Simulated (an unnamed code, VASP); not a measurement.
## One calculation of TiO2, two programs

```
Ti O
1.0
    -1.89960    1.89960    4.84104
     1.89960   -1.89960    4.84104
     1.89960    1.89960   -4.84104
Ti O
2 4
Direct
  0.00000 0.00000 0.00000
  0.75000 0.25000 0.50000
  0.20667 0.20667 0.00000
  0.95667 0.45667 0.50000
  0.54333 0.04333 0.50000
  0.79333 0.79333 0.00000
```

Alike in both runs: functional PBE; k mesh 6 × 6 × 6; occupations gaussian, width 0.1 eV; collinear spin.

The unnamed code relaxed the structure, and its values are those at the end. VASP's run is a single point on that final structure, the one shown.

```csv
,VASP,unnamed code
version,VASP 6.6.1,unnamed code
potentials or method,"VASP PAW PBE potentials, release 64 (Ti_sv, O)","scalar-relativistic, plane waves, PAW"
plane-wave cutoff (eV),520,420
valence electrons in the cell,48,48
```

VASP gave:

```
gap on the k mesh at the Fermi level (eV) : 2.15
least direct gap on the mesh (eV)         : 2.42
pressure (GPa)                            : 1.0
rms of the force components (eV/Å)        : 0.009
net moment per atom (μB)                  : 0.00
```

Task: Which values does the unnamed code return?

Result: gap on the k mesh at the Fermi level (eV): 2.17; least direct gap on the mesh (eV): 2.44; pressure (GPa): 0.3; rms of the force components (eV/Å): 0.000; net moment per atom (μB): 0.00.

With one functional, cell and mesh, what is left measures potentials, basis and numerics. The unnamed code's warnings: seeded moment not kept.

Run times:

- unnamed code: 59 s of wall time on 1 thread of an Intel Xeon Platinum 8259CL (Skylake/Cascade Lake), started by `dft run input.yaml --threads 1 --pin off --max-ram 2560MiB --backend cpu --events-out ev --progress --plain --runs-dir out`.

Each run was timed once on a shared host, so it is rough. The unnamed code's time covers its whole relaxation, of 5 steps. The unnamed code was a development build. These times show the scale of the cost.
